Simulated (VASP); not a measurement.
# CsBr in VASP: notebook, part 2 of 2

VASP 6.6.1. Earlier steps stand in the parts before.

## (3) Single point, PBE (strain +2.5%)

File INCAR:

```
SYSTEM = CsBr
PREC = Accurate ; ENCUT = 500
EDIFF = 1E-6 ; ISMEAR = 0
SIGMA = 0.01 ; LREAL = .FALSE.
LASPH = .TRUE. ; NELM = 120
ALGO = Normal ; ISIF = 2
LWAVE = .FALSE. ; LCHARG = .TRUE.
GGA = PE ; LELF = .TRUE.
LVHAR = .TRUE. ; NBANDS = 15
GGA_COMPAT = .FALSE.
```

File KPOINTS:

```
regular mesh
0
G
  4 4 4
  0 0 0
```

File POSCAR:

```
CsBr
1.0
    0.0000000000      3.7483856175      3.7483856175
    3.7483856175      0.0000000000      3.7483856175
    3.7483856175      3.7483856175      0.0000000000
Cs Br
1 1
Direct
    0.0000000000      0.0000000000      0.0000000000
    0.5000000000      0.5000000000      0.5000000000
```

Potentials or basis: VASP PAW PBE potentials, release 64 (Cs_sv, Br).

On the command line:

```
$ cat potpaw_PBE.64/Cs_sv/POTCAR potpaw_PBE.64/Br/POTCAR > POTCAR
$ mpirun -np 1 vasp_std > vasp.out
```

OUTCAR:

```text
SYSTEM = CsBr
   PREC = Accurate
   ENCUT = 500
   EDIFF = 1E-6
   ISMEAR = 0
   LREAL = .FALSE.
   LASPH = .TRUE.
   NELM = 120
   ISIF = 2
   GGA = PE

 ion  position               nearest neighbor table
   1  0.000  0.000  0.000-
   2  0.500  0.500  0.500-

  LATTYP: Found a face centered cubic cell.
 ALAT       =     7.4967712350

  Lattice vectors:

 A1 = (   0.0000000000,   3.7483856175,   3.7483856175)
 A2 = (   3.7483856175,   0.0000000000,   3.7483856175)
 A3 = (   3.7483856175,   3.7483856175,   0.0000000000)

Analysis of symmetry for initial positions (statically):
=====================================================================
 Subroutine PRICEL returns:
 Original cell was already a primitive cell.

 Routine SETGRP: Setting up the symmetry group for a
 face centered cubic supercell.

 Subroutine GETGRP returns: Found 48 space group operations
 (whereof 48 operations were pure point group operations)
 out of a pool of 48 trial point group operations.

The static configuration has the point symmetry O_h .

Analysis of symmetry for dynamics (positions and initial velocities):
[... 154 lines left out ...]
      3      -8.1510      2.00000
      4      -8.1510      2.00000
      5      -8.1510      2.00000
      6      -1.8440      2.00000
      7      -1.8440      2.00000
      8      -1.8440      2.00000
      9       2.3160      0.00000
     10       4.5722      0.00000
     11       4.5722      0.00000
     12       4.5722      0.00000
     13       5.2884      0.00000
     14       5.2884      0.00000
[... 113 lines left out ...]
      2     -13.8286      2.00000
      3      -8.3019      2.00000
      4      -8.3019      2.00000
      5      -8.1656      2.00000
      6      -2.1856      2.00000
      7      -1.9618      2.00000
      8      -1.9618      2.00000
      9       4.4664      0.00000
     10       4.4664      0.00000
     11       5.3043      0.00000
     12       6.0128      0.00000
     13       7.2334      0.00000
     14       7.2538      0.00000
     15       8.5417      0.00000

------------------------ aborting loop because EDIFF is reached ----------------------------------------

  FORCE on cell =-STRESS in cart. coord.  units (eV):
  Direction    XX          YY          ZZ          XY          YZ          ZX
  --------------------------------------------------------------------------------------
  -------------------------------------------------------------------------------------
  Total       -0.2496853     -0.2496853     -0.2496853     -0.0000000      0.0000000     -0.0000000
  in kB       -3.7978754     -3.7978754     -3.7978754     -0.0000000      0.0000000     -0.0000000
  external PRESSURE =      -3.7978754 kB  Pullay stress =       0.0000000 kB

 VOLUME and BASIS-vectors are now :
 -----------------------------------------------------------------------------
  energy-cutoff  :      500.00
  volume of cell :      105.33
      direct lattice vectors                 reciprocal lattice vectors
     0.000000000  3.748385617  3.748385617    -0.133390758  0.133390758  0.133390758
     3.748385617  0.000000000  3.748385617     0.133390758 -0.133390758  0.133390758
     3.748385617  3.748385617  0.000000000     0.133390758  0.133390758 -0.133390758

 POSITION                                       TOTAL-FORCE (eV/Angst)
 -----------------------------------------------------------------------------------
      0.00000      0.00000      0.00000        -0.000000     -0.000000     -0.000000
      3.74839      3.74839      3.74839         0.000000      0.000000      0.000000
 -----------------------------------------------------------------------------------
    total drift:                                0.000000     -0.000000      0.000000

  FREE ENERGIE OF THE ION-ELECTRON SYSTEM (eV)
  ---------------------------------------------------
  free  energy   TOTEN  =        -6.0999627769 eV

  energy  without entropy=       -6.0999627769  energy(sigma->0) =       -6.09996278
```

OSZICAR:

```text
N       E                     dE             d eps       ncg     rms          rms(c)
DAV:   1     0.929083345641E+02    0.92908E+02   -0.59870E+03   240   0.854E+02
DAV:   2     0.243136449536E+01   -0.90477E+02   -0.83105E+02   348   0.146E+02
DAV:   3    -0.631209326221E+01   -0.87435E+01   -0.87140E+01   303   0.501E+01
DAV:   4    -0.640394440048E+01   -0.91851E-01   -0.91837E-01   268   0.621E+00
DAV:   5    -0.640456908924E+01   -0.62469E-03   -0.62468E-03   317   0.518E-01    0.194E+00
DAV:   6    -0.611124293135E+01    0.29333E+00   -0.35142E-01   296   0.254E+00    0.114E+00
DAV:   7    -0.608159230572E+01    0.29651E-01   -0.16260E-01   303   0.173E+00    0.663E-01
DAV:   8    -0.609762966018E+01   -0.16037E-01   -0.16329E-02   261   0.739E-01    0.120E-01
DAV:   9    -0.609955452539E+01   -0.19249E-02   -0.32261E-03   296   0.275E-01    0.952E-02
DAV:  10    -0.609994005213E+01   -0.38553E-03   -0.41276E-04   261   0.128E-01    0.265E-02
DAV:  11    -0.609995251907E+01   -0.12467E-04   -0.53774E-05   296   0.370E-02    0.654E-03
DAV:  12    -0.609996270607E+01   -0.10187E-04   -0.17337E-05   254   0.250E-02    0.242E-03
DAV:  13    -0.609996277685E+01   -0.70784E-07   -0.21227E-07   246   0.307E-03
   1 F= -.60999628E+01 E0= -.60999628E+01  d E =-.550283E-71
```

stdout:

```text
POSCAR found type information on POSCAR CsBr
 POSCAR found :  2 types and       2 ions
 scaLAPACK will be used
 LDA part: xc-table for (Slater+PW92), standard interpolation
 POSCAR, INCAR and KPOINTS ok, starting setup
 FFT: planning ... GRIDC
 FFT: planning ... GRID_SOFT
 FFT: planning ... GRID
 WAVECAR not read
 entering main loop
```

It took 35 s on 1 thread of Intel Xeon 8259CL, shared host; peak memory 0.23 GiB.

Results:

```
Free energy            : -6.1000 eV
Pressure               : -0.4 GPa
Band gap on the k mesh : 4.16 eV
```

Caveat: the cell differs from its parent crystal (strain +2.5%); the structure was generated, so it needn't be the stable form of CsBr; spin-orbit coupling is left out, which moves the levels of the heavy elements.

## (4) Single point, PBE (uniaxial z strain +1.5%)

File INCAR:

```
PREC = Accurate
ENCUT = 500
EDIFF = 1E-6
ISMEAR = 0
SIGMA = 0.01
LREAL = False
LASPH = True
NELM = 120
ALGO = Normal
ISIF = 2
LWAVE = False
LCHARG = True
GGA = PE
LELF = True
LVHAR = True
NBANDS = 15
GGA_COMPAT = False
```

File KPOINTS:

```
regular mesh
0
Gamma
  4 4 4
```

File POSCAR:

```
CsBr
1.0
    0.0000000000      3.6569615781      3.7118160017
    3.6569615781      0.0000000000      3.7118160017
    3.6569615781      3.6569615781      0.0000000000
Cs Br
1 1
Direct
    0.0000000000      0.0000000000      0.0000000000
    0.5000000000      0.5000000000      0.5000000000
```

On the command line:

```
$ cat potpaw_PBE.64/Cs_sv/POTCAR potpaw_PBE.64/Br/POTCAR > POTCAR
$ mpirun -np 1 vasp_std > vasp.out
```

Run time: 44 s. Hardware: 1 thread of Intel Xeon 8259CL, shared host; peak memory 0.24 GiB.

Results (log left out):

- Free energy: -6.1026 eV
- Pressure: 0.2 GPa
- Band gap on the k mesh: 4.29 eV

Stress tensor (GPa, compression positive):
```
0.31 0.00 0.00
0.00 0.31 0.00
0.00 0.00 0.00
```

Levels at points of the mesh, in eV from the valence-band top:
```tsv
k point	band 6	band 7	band 8	band 9	band 10	band 11
(0.00, 0.00, 0.00)	-0.02	0.00	0.00	4.29	6.40	6.47
(0.50, 0.00, 0.00)	-0.69	-0.34	-0.34	6.67	6.86	8.10
(0.50, 0.50, 0.00)	-0.16	-0.03	-0.03	5.10	6.60	8.07
(0.50, 0.00, 0.50)	-0.13	-0.06	-0.03	5.09	6.61	8.10
```

Caveat: the cell differs from its parent crystal (uniaxial z strain +1.5%); the structure was generated, so it needn't be the stable form of CsBr; spin-orbit coupling is left out, which moves the levels of the heavy elements.

## (5) The runs side by side

```csv
cell,gap on the mesh (eV),pressure (GPa)
"a = 5.223 Å, angles 60.0°, 2 atoms",4.26,0.0
"a = 5.301 Å, angles 60.0°, 2 atoms",4.16,-0.4
"a = 5.211, b = 5.211, c = 5.172 Å, angles 60.2, 60.2, 59.5°, 2 atoms",4.29,0.2
```

Alike in all rows: task single point; level PBE; potentials or basis VASP PAW PBE potentials, release 64 (Cs_sv, Br); no spin polarisation; k mesh 4 × 4 × 4; cutoff (eV) 500; smearing gaussian 0.01 eV.

Caveats: the structure was generated, so it needn't be the stable form of CsBr; spin-orbit coupling is left out, which moves the levels of the heavy elements.

Total energies depend on the potentials used, so only differences within one code and one set of settings carry meaning.
